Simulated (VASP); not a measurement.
Here is a VASP 6.6.1 calculation.

File INCAR:

```
SYSTEM = MoS2
  PREC = Accurate
  ENCUT = 520
  EDIFF = 1E-6
  ISMEAR = -1
  SIGMA = 0.05
  LREAL = .FALSE.
  LASPH = .TRUE.
  NELM = 60
  ALGO = Normal
  ISIF = 2
  LWAVE = .FALSE.
  LCHARG = .FALSE.
  GGA = PE
  IVDW = 13
  NBANDS = 35
```

File KPOINTS:

```
regular mesh
0
G
  10 10 3
  0 0 0
```

The input POSCAR:

```
MoS2
1.0
    3.2311530343      0.0000000000      0.0000000000
   -1.6155765171      2.7982606112      0.0000000000
    0.0000000000      0.0000000000     12.5657084235
Mo S
2 4
Direct
    0.6666666667      0.3333333333      0.7500000000
    0.3333333333      0.6666666667      0.2500000000
    0.6666666667      0.3333333333      0.3770000000
    0.3333333333      0.6666666667      0.8770000000
    0.6666666667      0.3333333333      0.1230000000
    0.3333333333      0.6666666667      0.6230000000
```

Potentials or basis: VASP PAW PBE potentials, release 64 (Mo_sv, S).

Command:

```console
$ cat potpaw_PBE.64/Mo_sv/POTCAR potpaw_PBE.64/S/POTCAR > POTCAR
$ mpirun -np 1 vasp_std > vasp.out
```

(1) What does it give for the pressure?

(2) What does it give for the dispersion energy per atom?

## Answers

(1) -9.1 GPa.

(2) -0.402 eV.

Caveat: the cell stands under tension.

Cost: the PBE+D4 single point behind this (6 atoms in its input) needed 63 s (wall time) on one MPI rank of AMD EPYC 9R45 (Zen 5). The host was shared with other jobs, which can slow a run.
